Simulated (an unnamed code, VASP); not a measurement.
## Two plane-wave programs on MgO2

File POSCAR:

```
MgO2
1.0
    1.4763801347      0.8523884682      3.2144605649
   -1.4763801347      0.8523884682      3.2144605649
    0.0000000000     -1.7047769364      3.2144605649
Mg O
1 2
Direct
    0.0000000000      0.0000000000      0.0000000000
    0.4287860000      0.4287860000      0.4287860000
    0.5712140000      0.5712140000      0.5712140000
```

The input INCAR.step1:

```
SYSTEM = MgO2
  PREC = Accurate
  ENCUT = 920
  ISMEAR = 0
  SIGMA = 0.05
  LREAL = .FALSE.
  LASPH = .TRUE.
  NELM = 120
  NBANDS = 18
  GGA = PE
  ALGO = Normal
  EDIFF = 1E-5
  LWAVE = .TRUE.
  LCHARG = .FALSE.
  GGA_COMPAT = .FALSE.
```

INCAR.step2

```
SYSTEM = MgO2
  PREC = Accurate
  ENCUT = 920
  EDIFF = 1E-6
  ISMEAR = 0
  SIGMA = 0.05
  LREAL = .FALSE.
  LASPH = .TRUE.
  NELM = 120
  ALGO = Normal
  ISIF = 2
  LWAVE = .FALSE.
  LCHARG = .FALSE.
  METAGGA = R2SCAN
  LMIXTAU = .TRUE.
  NBANDS = 18
  ISTART = 1
  GGA_COMPAT = .FALSE.
```

File KPOINTS:

```
regular mesh
0
G
  12 12 12
  0 0 0
```

Input for the unnamed code:

```yaml
crystal:
  lattice:
    - [1.4763801347, 0.8523884682, 3.2144605649]
    - [-1.4763801347, 0.8523884682, 3.2144605649]
    - [0.0, -1.7047769364, 3.2144605649]
  atoms:
    - { symbol: Mg, position: [0.0, 0.0, 0.0] }
    - { symbol: O, position: [0.428786, 0.428786, 0.428786] }
    - { symbol: O, position: [0.571214, 0.571214, 0.571214] }
basis:
  ecutwfc: 500
kpoints:
  mp_grid: { grid: [12, 12, 12] }
hamiltonian:
  xc: r2scan
scf:
  occupations: { method: gaussian, width: 0.05 }
output:
  forces: true
  stress: true
  eigenvalues: true
```

Change from the starting cell: strain -0.080 along x and y, -0.080 along z, atoms carried along.

Alike in both runs: task single point; functional r2SCAN; k mesh 12 × 12 × 12; occupations gaussian, width 0.05 eV; no spin polarisation.

```csv
,VASP,unnamed code
version,VASP 6.6.1,unnamed code
potentials or method,"VASP PAW PBE potentials, release 64 (Mg_sv, O)","scalar-relativistic, plane waves, PAW"
plane-wave cutoff (eV),920,500
valence electrons in the cell,22,22
```

```csv
,VASP,unnamed code,unnamed code less VASP
gap on the k mesh at the Fermi level (eV),4.68,4.71,+0.030
least direct gap on the mesh (eV),4.72,4.75,+0.035
pressure (GPa),49.1,47.4,-1.73
"traceless stress, the component that is largest in VASP (GPa)",22.64,20.69,-1.955
rms of the force components (eV/Å),0.776,0.641,-0.1352
```

VASP's potentials were made for PBE, not for r2SCAN. Atom by atom the forces differ by 0.135 eV/Å (rms over components). Both programs put the cell under a high pressure, so it lies far from rest at this level.

Time and hardware:

- unnamed code: 18 s of wall time on 1 thread of an Intel Xeon at 2.5 GHz (Skylake/Cascade Lake), started by `dft run input.yaml --threads 1 --pin off --max-ram 2560MiB --backend cpu --events-out ev --progress --plain --runs-dir out`.

Each run was timed once on a host shared with other jobs, which can slow it. A run may also have computed things that aren't shown. The unnamed code was a development build. These times show the scale of the cost.
